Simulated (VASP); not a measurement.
# AlRu (Pm-3m) in VASP: a series of runs

Runs on AlRu. Level: PBEsol. Tasks: elastic constants.

All numbers are computed with VASP 6.6.1; they aren't measurements. Logs are shortened: lines on timing, memory, paths and dates and some standing lists are left out, and cuts for length are marked.

### 1 The cell of the first run

The structure is cubic, space group Pm-3m (No. 221). The conventional cell has a = 2.936 Å, b = 2.936 Å, c = 2.936 Å, α = 90.00°, β = 90.00°, γ = 90.00°. Within 3.4 Å of Al (site symmetry m-3m) lie 8 Ru at 2.54 Å and 6 Al at 2.94 Å. Within 3.4 Å of Ru (site symmetry m-3m) lie 8 Al at 2.54 Å and 6 Ru at 2.94 Å.

### 2 Elastic constants, PBEsol

File INCAR:

```
ALGO = Normal
EDIFF = 1E-8
ENCUT = 600
GGA = PS
IBRION = 6
ISIF = 3
ISMEAR = -1
LASPH = T
LCHARG = F
LREAL = F
LWAVE = F
NELM = 100
NFREE = 2
NSW = 1
POTIM = 0.015
PREC = Accurate
SIGMA = 0.08
```

File KPOINTS:

```
k-points
0
Gamma
  16 16 16
```

File POSCAR:

```
AlRu
1.0
    2.9356755181      0.0000000000      0.0000000000
    0.0000000000      2.9356755181      0.0000000000
    0.0000000000      0.0000000000      2.9356755181
Al Ru
1 1
Direct
    0.0000000000      0.0000000000      0.0000000000
    0.5000000000      0.5000000000      0.5000000000
```

Potentials or basis: VASP PAW PBE potentials, release 64 (Al, Ru_pv).

Run with:

```bash
> cat potpaw_PBE.64/Al/POTCAR potpaw_PBE.64/Ru_pv/POTCAR > POTCAR
> mpirun -np 1 vasp_std > vasp.out
```

OUTCAR:

```text
EDIFF = 1E-8
   ENCUT = 600
   GGA = PS
   IBRION = 6
   ISIF = 3
   ISMEAR = -1
   LASPH = T
   LREAL = F
   NELM = 100
   NFREE = 2
   NSW = 1
   POTIM = 0.015
   PREC = Accurate

 ion  position               nearest neighbor table
   1  0.000  0.000  0.000-   2 2.54   2 2.54   2 2.54   2 2.54   2 2.54   2 2.54   2 2.54   2 2.54

   2  0.500  0.500  0.500-   1 2.54   1 2.54   1 2.54   1 2.54   1 2.54   1 2.54   1 2.54   1 2.54

  LATTYP: Found a simple cubic cell.
 ALAT       =     2.9356755181

  Lattice vectors:

 A1 = (   2.9356755181,   0.0000000000,   0.0000000000)
 A2 = (   0.0000000000,   2.9356755181,   0.0000000000)
 A3 = (   0.0000000000,   0.0000000000,   2.9356755181)

Analysis of symmetry for initial positions (statically):
=====================================================================
 Subroutine PRICEL returns:
 Original cell was already a primitive cell.

 Routine SETGRP: Setting up the symmetry group for a
 simple cubic supercell.

 Subroutine GETGRP returns: Found 48 space group operations
 (whereof 48 operations were pure point group operations)
 out of a pool of 48 trial point group operations.

The static configuration has the point symmetry O_h .

Analysis of symmetry for dynamics (positions and initial velocities):
=====================================================================
 Subroutine PRICEL returns:
 Original cell was already a primitive cell.

 Routine SETGRP: Setting up the symmetry group for a
 simple cubic supercell.

 Subroutine GETGRP returns: Found 48 space group operations
 (whereof 48 operations were pure point group operations)
 out of a pool of 48 trial point group operations.

The dynamic configuration has the point symmetry O_h .

 Subroutine INISYM returns: Found 48 space group operations
 (whereof 48 operations are pure point group operations),
 and found     1 'primitive' translations

----------------------------------------------------------------------------------------

                                     Primitive cell

  volume of cell :      25.3002

  direct lattice vectors                    reciprocal lattice vectors
     2.935675518  0.000000000  0.000000000     0.340637102  0.000000000  0.000000000
     0.000000000  2.935675518  0.000000000     0.000000000  0.340637102  0.000000000
     0.000000000  0.000000000  2.935675518     0.000000000  0.000000000  0.340637102

  length of vectors
     2.935675518  2.935675518  2.935675518     0.340637102  0.340637102  0.340637102

  position of ions in fractional coordinates (direct lattice)
     0.000000000  0.000000000  0.000000000
     0.500000000  0.500000000  0.500000000

  ion indices of the primitive-cell ions
   primitive index   ion index
                 1           1
                 2           2

----------------------------------------------------------------------------------------

 KPOINTS: k-points

Automatic generation of k-mesh.
 Grid dimensions read from file:
 generate k-points for:   16   16   16

 Generating k-lattice:

  Cartesian coordinates                     Fractional coordinates (reciprocal lattice)
     0.021289819  0.000000000  0.000000000     0.062500000  0.000000000  0.000000000
     0.000000000  0.021289819  0.000000000     0.000000000  0.062500000  0.000000000
[... 107 lines left out ...]
  energy without entropy =      -15.46963913  energy(sigma->0) =      -15.48565532

------------------------ aborting loop because EDIFF is reached ----------------------------------------

  FORCE on cell =-STRESS in cart. coord.  units (eV):
  Direction    XX          YY          ZZ          XY          YZ          ZX
  --------------------------------------------------------------------------------------
  -------------------------------------------------------------------------------------
  Total        1.5942978      1.5942978      1.5942978      0.0000000      0.0000000      0.0000000
  in kB      100.9615195    100.9615195    100.9615195      0.0000000      0.0000000      0.0000000
  external PRESSURE =     100.9615195 kB  Pullay stress =       0.0000000 kB
[... 89 lines left out ...]
  FREE ENERGIE OF THE ION-ELECTRON SYSTEM (eV)
  ---------------------------------------------------
  free  energy   TOTEN  =       -15.4704675362 eV

  energy  without entropy=      -15.4391220441  energy(sigma->0) =      -15.45479479

[... ionic steps 4 to 14 ...]

--------------------------------------- Ionic step       15  -------------------------------------------

 number of electron      17.0000002 magnetization

------------------------ aborting loop because EDIFF is reached ----------------------------------------
[... 67 lines left out ...]
--------------------------------------- Ionic step       17  -------------------------------------------

 number of electron      17.0000000 magnetization

 Free energy of the ion-electron system (eV)
  ---------------------------------------------------
  ext. energy  EPLUGINS =         0.00000000
  ---------------------------------------------------
  free energy    TOTEN  =       -15.50059792 eV

  energy without entropy =      -15.46856353  energy(sigma->0) =      -15.48458073

 E-fermi :  11.4383     XC(G=0): -12.9811

 val. band max:       11.4343725577   @ k =   0.1250   0.4375   0.4375
 cond. band min:      11.4396475273   @ k =   0.3750   0.1250   0.0625
 fundamental gap:      0.0052749695
 Fermi energy:        11.4383042601

 k-point     1 :       0.0000    0.0000    0.0000
  band No.  band energies     occupation
      1     -30.3100      2.00000
      2     -30.3100      2.00000
      3     -30.3099      2.00000
      4       1.3963      2.00000
      5       7.5033      2.00000
      6       7.5035      2.00000
      7      11.6260      0.17464
      8      11.6264      0.17396
      9      11.6264      0.17396
     10      17.7692      0.00000
     11      17.7692      0.00000
     12      17.7694      0.00000
[... 331 lines left out ...]
 k-point    24 :       0.5000    0.1250    0.0000
  band No.  band energies     occupation
      1     -30.5656      2.00000
      2     -30.3246      2.00000
      3     -30.2842      2.00000
      4       5.6074      2.00000
      5       5.7421      2.00000
      6       8.5538      2.00000
      7       9.6714      2.00000
      8       9.7541      2.00000
      9      11.5869      0.26998
     10      13.8877      0.00000
     11      19.0826      0.00000
     12      21.3144      0.00000

 [... further k-points ...]
[... 5 lines left out ...]
  --------------------------------------------------------------------------------------
  -------------------------------------------------------------------------------------
  Total        1.5949704      1.5984203      1.5984203      0.0000000      0.0000000      0.0000000
  in kB      101.0041121    101.2225812    101.2225812      0.0000000      0.0000000      0.0000000
  external PRESSURE =     101.1497582 kB  Pullay stress =       0.0000000 kB
[... 17 lines left out ...]
  FREE ENERGIE OF THE ION-ELECTRON SYSTEM (eV)
  ---------------------------------------------------
  free  energy   TOTEN  =       -15.5005979161 eV

  energy  without entropy=      -15.4685635342  energy(sigma->0) =      -15.48458073

 INTERNAL STRAIN TENSORS FROM STRAINED CELLS
 ============================================

 INTERNAL STRAIN TENSOR FOR ION    1 for displacements in x,y,z  (eV/Angst):
          X           Y           Z          XY          YZ          ZX
  --------------------------------------------------------------------------------
  x     0.00000     0.00000     0.00000     0.00000     0.00000     0.00000
  y     0.00000     0.00000     0.00000    -0.00000     0.00000     0.00000
  z     0.00000     0.00000     0.00000     0.00000     0.00000     0.00000

 INTERNAL STRAIN TENSORS FROM DISPLACED ATOMS
 ============================================

 INTERNAL STRAIN TENSOR FOR ION    1 for displacements in x,y,z  (eV/Angst):
          X           Y           Z          XY          YZ          ZX
  --------------------------------------------------------------------------------
  x     0.00000     0.00000     0.00000     0.00000     0.00000     0.00000
  y     0.00000     0.00000     0.00000     0.00000     0.00000     0.00000
  z     0.00000     0.00000     0.00000     0.00000     0.00000     0.00000

 INTERNAL STRAIN TENSOR FOR ION    2 for displacements in x,y,z  (eV/Angst):
          X           Y           Z          XY          YZ          ZX
  --------------------------------------------------------------------------------
  x     0.00000     0.00000     0.00000     0.00000     0.00000     0.00000
  y     0.00000     0.00000     0.00000     0.00000     0.00000     0.00000
  z     0.00000     0.00000     0.00000     0.00000     0.00000     0.00000

 Eigenvectors and eigenvalues of the dynamical matrix
 ----------------------------------------------------

   1 f  =   10.461586 THz    65.732084 2PiTHz  348.960947 cm-1    43.265624 meV
             X         Y         Z           dx          dy          dz
      0.000000  0.000000  0.000000    -0.000004    0.888378    0.000000
      1.467838  1.467838  1.467838     0.000002   -0.459112    0.000000
[... 21 lines left out ...]
   6 f/i=    0.001010 THz     0.006344 2PiTHz    0.033680 cm-1     0.004176 meV
             X         Y         Z           dx          dy          dz
      0.000000  0.000000  0.000000    -0.454557    0.064511    0.000000
      1.467838  1.467838  1.467838    -0.879565    0.124828    0.000000

--------------------------------------------------------------------------------------------------------

 ELASTIC MODULI CONTR FROM IONIC RELAXATION (kBar)
 Direction    XX          YY          ZZ          XY          YZ          ZX
 --------------------------------------------------------------------------------
 XX           0.0000      0.0000      0.0000      0.0000      0.0000      0.0000
 YY           0.0000      0.0000      0.0000      0.0000      0.0000      0.0000
 ZZ           0.0000      0.0000      0.0000      0.0000      0.0000      0.0000
 XY           0.0000      0.0000      0.0000      0.0000      0.0000      0.0000
 YZ           0.0000      0.0000      0.0000      0.0000      0.0000      0.0000
 ZX           0.0000      0.0000      0.0000      0.0000      0.0000      0.0000
 --------------------------------------------------------------------------------

 TOTAL ELASTIC MODULI (kBar)
 Direction    XX          YY          ZZ          XY          YZ          ZX
 --------------------------------------------------------------------------------
 XX        3872.9931   1863.9811   1863.9811      0.0000     -0.0000      0.0000
 YY        1863.9811   3872.9931   1863.9811     -0.0000      0.0000     -0.0000
 ZZ        1863.9811   1863.9811   3872.9931      0.0000      0.0000     -0.0000
 XY           0.0000     -0.0000      0.0000   1557.0624      0.0000      0.0000
 YZ          -0.0000      0.0000      0.0000      0.0000   1557.0624      0.0000
 ZX           0.0000     -0.0000     -0.0000      0.0000      0.0000   1557.0624
 --------------------------------------------------------------------------------
```

Wall time 33 min (1 thread of Intel Xeon 8259CL, shared host); peak memory 0.83 GiB.

What came out:

| Quantity | Value |
| --- | --- |
| Elastic constants C11, C12, C44 | 397, 196, 156 GPa |
| Voigt bulk modulus | 263 GPa |
| Highest phonon frequency at Γ | 349 cm⁻¹ |

Phonon frequencies in cm⁻¹ (negative: imaginary):
```csv
q point,frequencies
"(0.000, 0.000, 0.000)",0 0 0 349 349 349
```

Elastic tensor in Voigt notation (GPa, in the Cartesian axes of the cell as first typed):
```
397 196 196   0   0   0
196 397 196   0   0   0
196 196 397   0   0   0
  0   0   0 156   0   0
  0   0   0   0 156   0
  0   0   0   0   0 156
```

Clamped-ion elastic tensor (GPa):
```
397 196 196   0   0   0
196 397 196   0   0   0
196 196 397   0   0   0
  0   0   0 156   0   0
  0   0   0   0 156   0
  0   0   0   0   0 156
```

Note on the elastic constants: the cell is under a pressure of 10.1 GPa, the mean of the first three numbers on the first "in kB" line of OUTCAR. By the convention of its IBRION = 6 tables, VASP leaves the pressure out of the nine constants of the upper-left block (C11, C12, …, C33). The slopes of stress against strain, which give the moduli and decide stability, include it. So 10.1 GPa was added to those nine, and the others, such as C44, are unchanged. That makes C11 397 GPa in place of 387, and the Voigt bulk modulus 263 GPa in place of 253. The table in the OUTCAR excerpt is as VASP printed it.

Caveat: the cell is under stress, which shifts elastic constants; the PAW data sets were made with another functional, which shifts forces and pressure a little.

### 3 Elastic constants, PBEsol

This run uses another cell than the first one, of 13.13 Å³/atom.

File INCAR:

```
  ALGO = Normal
  EDIFF = 1E-8
  ENCUT = 600
  GGA = PS
  IBRION = 6
  ISIF = 3
  ISMEAR = -1
  LASPH = True
  LCHARG = True
  LREAL = False
  LWAVE = False
  NELM = 100
  NFREE = 2
  NSW = 1
  POTIM = 0.015
  PREC = Accurate
  SIGMA = 0.08
```

KPOINTS is that of step 2.

File POSCAR:

```
AlRu
1.0
    2.9722521404      0.0000000000      0.0000000000
    0.0000000000      2.9722521404      0.0000000000
    0.0000000000      0.0000000000      2.9722521404
Al Ru
1 1
Direct
    0.0000000000      0.0000000000      0.0000000000
    0.5000000000      0.5000000000      0.5000000000
```

Potentials or basis: VASP PAW PBE potentials, release 64 (Al, Ru_pv).

Run with:

```bash
> cat potpaw_PBE.64/Al/POTCAR potpaw_PBE.64/Ru_pv/POTCAR > POTCAR
> mpirun -np 1 vasp_std > vasp.out
```

OUTCAR:

```text
EDIFF = 1E-8
   ENCUT = 600
   GGA = PS
   IBRION = 6
   ISIF = 3
   ISMEAR = -1
   LASPH = True
   LREAL = False
   NELM = 100
   NFREE = 2
   NSW = 1
   POTIM = 0.015
   PREC = Accurate

 ion  position               nearest neighbor table
   1  0.000  0.000  0.000-   2 2.57   2 2.57   2 2.57   2 2.57   2 2.57   2 2.57   2 2.57   2 2.57

   2  0.500  0.500  0.500-   1 2.57   1 2.57   1 2.57   1 2.57   1 2.57   1 2.57   1 2.57   1 2.57

  LATTYP: Found a simple cubic cell.
 ALAT       =     2.9722521404

  Lattice vectors:

 A1 = (   2.9722521404,   0.0000000000,   0.0000000000)
 A2 = (   0.0000000000,   2.9722521404,   0.0000000000)
 A3 = (   0.0000000000,   0.0000000000,   2.9722521404)

Analysis of symmetry for initial positions (statically):
=====================================================================
 Subroutine PRICEL returns:
 Original cell was already a primitive cell.

 Routine SETGRP: Setting up the symmetry group for a
 simple cubic supercell.

 Subroutine GETGRP returns: Found 48 space group operations
 (whereof 48 operations were pure point group operations)
 out of a pool of 48 trial point group operations.

The static configuration has the point symmetry O_h .

Analysis of symmetry for dynamics (positions and initial velocities):
=====================================================================
[... 727 lines left out ...]
  in kB       10.6421200     10.8263139     10.8263139      0.0000000      0.0000000      0.0000000
  external PRESSURE =      10.7649160 kB  Pullay stress =       0.0000000 kB
[... 17 lines left out ...]
  FREE ENERGIE OF THE ION-ELECTRON SYSTEM (eV)
  ---------------------------------------------------
  free  energy   TOTEN  =       -15.5337097804 eV

  energy  without entropy=      -15.5001051728  energy(sigma->0) =      -15.51690748

 INTERNAL STRAIN TENSORS FROM STRAINED CELLS
 ============================================

 INTERNAL STRAIN TENSOR FOR ION    1 for displacements in x,y,z  (eV/Angst):
          X           Y           Z          XY          YZ          ZX
  --------------------------------------------------------------------------------
  x     0.00000     0.00000     0.00000     0.00000     0.00000     0.00000
  y     0.00000     0.00000     0.00000     0.00000     0.00000     0.00000
  z     0.00000     0.00000     0.00000     0.00000     0.00000     0.00000

 INTERNAL STRAIN TENSORS FROM DISPLACED ATOMS
 ============================================

 INTERNAL STRAIN TENSOR FOR ION    1 for displacements in x,y,z  (eV/Angst):
          X           Y           Z          XY          YZ          ZX
  --------------------------------------------------------------------------------
  x     0.00000     0.00000     0.00000     0.00000     0.00000     0.00000
  y     0.00000     0.00000     0.00000     0.00000     0.00000     0.00000
  z     0.00000     0.00000     0.00000     0.00000     0.00000     0.00000

 INTERNAL STRAIN TENSOR FOR ION    2 for displacements in x,y,z  (eV/Angst):
          X           Y           Z          XY          YZ          ZX
  --------------------------------------------------------------------------------
  x     0.00000     0.00000     0.00000     0.00000     0.00000     0.00000
  y     0.00000     0.00000     0.00000     0.00000     0.00000     0.00000
  z     0.00000     0.00000     0.00000     0.00000     0.00000     0.00000

 Eigenvectors and eigenvalues of the dynamical matrix
 ----------------------------------------------------

   1 f  =    9.750279 THz    61.262812 2PiTHz  325.234311 cm-1    40.323897 meV
             X         Y         Z           dx          dy          dz
      0.000000  0.000000  0.000000    -0.888444   -0.000000    0.000000
      1.486126  1.486126  1.486126     0.458985   -0.000000    0.000000
[... 21 lines left out ...]
   6 f/i=    0.000450 THz     0.002831 2PiTHz    0.015027 cm-1     0.001863 meV
             X         Y         Z           dx          dy          dz
      0.000000  0.000000  0.000000    -0.000000   -0.000000   -0.458985
      1.486126  1.486126  1.486126     0.000000    0.000000   -0.888444

--------------------------------------------------------------------------------------------------------

 ELASTIC MODULI CONTR FROM IONIC RELAXATION (kBar)
 Direction    XX          YY          ZZ          XY          YZ          ZX
 --------------------------------------------------------------------------------
 XX           0.0000      0.0000      0.0000      0.0000      0.0000      0.0000
 YY           0.0000      0.0000      0.0000      0.0000      0.0000      0.0000
 ZZ           0.0000      0.0000      0.0000      0.0000      0.0000      0.0000
 XY           0.0000      0.0000      0.0000      0.0000      0.0000      0.0000
 YZ           0.0000      0.0000      0.0000      0.0000      0.0000      0.0000
 ZX           0.0000      0.0000      0.0000      0.0000      0.0000      0.0000
 --------------------------------------------------------------------------------

 TOTAL ELASTIC MODULI (kBar)
 Direction    XX          YY          ZZ          XY          YZ          ZX
 --------------------------------------------------------------------------------
 XX        3441.1360   1634.5940   1634.5940     -0.0000      0.0000     -0.0000
 YY        1634.5940   3441.1360   1634.5940      0.0000     -0.0000      0.0000
 ZZ        1634.5940   1634.5940   3441.1360      0.0000      0.0000     -0.0000
 XY          -0.0000      0.0000      0.0000   1382.4745      0.0000      0.0000
 YZ           0.0000     -0.0000      0.0000      0.0000   1382.4745      0.0000
 ZX          -0.0000      0.0000     -0.0000      0.0000      0.0000   1382.4745
 --------------------------------------------------------------------------------
```

OSZICAR:

```text
N       E                     dE             d eps       ncg     rms          rms(c)
DAV:   1     0.125410329754E+03    0.12541E+03   -0.10342E+04  3992   0.148E+03
DAV:   2    -0.137244970218E+02   -0.13913E+03   -0.13373E+03  4140   0.373E+02
DAV:   3    -0.163081295066E+02   -0.25836E+01   -0.25008E+01  4720   0.515E+01
[... 200 lines left out ...]
DAV:   3    -0.155337436307E+02    0.67402E-04   -0.16074E-03 12072   0.420E-01    0.727E-02
DAV:   4    -0.155337092029E+02    0.34428E-04   -0.14413E-04 10864   0.153E-01    0.152E-02
DAV:   5    -0.155337096803E+02   -0.47737E-06   -0.58024E-06 10932   0.305E-02    0.770E-03
DAV:   6    -0.155337097825E+02   -0.10224E-06   -0.56901E-07 11224   0.944E-03    0.108E-03
DAV:   7    -0.155337097804E+02    0.20921E-08   -0.31693E-08 10112   0.201E-03
  17 F= -.15533710E+02 E0= -.15516907E+02  d E =-.336046E-01
```

It used 1100 s of CPU time on 1 thread of Intel(R) Xeon(R) Platinum 8488C (Sapphire Rapids) (shared host).

What came out:

| Property | Result |
| --- | --- |
| Elastic constants C11, C12, C44 | 345, 165, 138 GPa |
| Voigt bulk modulus | 225 GPa |
| Highest phonon frequency at Γ | 325 cm⁻¹ |

Phonon frequencies in cm⁻¹ (negative: imaginary):
| q point | frequencies |
| --- | --- |
| (0.000, 0.000, 0.000) | 0 0 0 325 325 325 |

Elastic tensor in Voigt notation (GPa, in the Cartesian axes of the cell as first typed):
```
345 165 165   0   0   0
165 345 165   0   0   0
165 165 345   0   0   0
  0   0   0 138   0   0
  0   0   0   0 138   0
  0   0   0   0   0 138
```

Clamped-ion elastic tensor (GPa):
```
345 165 165   0   0   0
165 345 165   0   0   0
165 165 345   0   0   0
  0   0   0 138   0   0
  0   0   0   0 138   0
  0   0   0   0   0 138
```

Note on the elastic constants: here the cell is under a pressure of 1.1 GPa, so 1.1 GPa was added to the nine constants of the upper-left block (C11, C12, …, C33). The stress quoted in this step is from later in the run. That makes C11 345 GPa in place of 344, and the Voigt bulk modulus 225 GPa in place of 224. The table in the OUTCAR excerpt is as VASP printed it.

Caveat: the cell is under stress, which shifts elastic constants; the PAW data sets were made with another functional, which shifts forces and pressure a little.
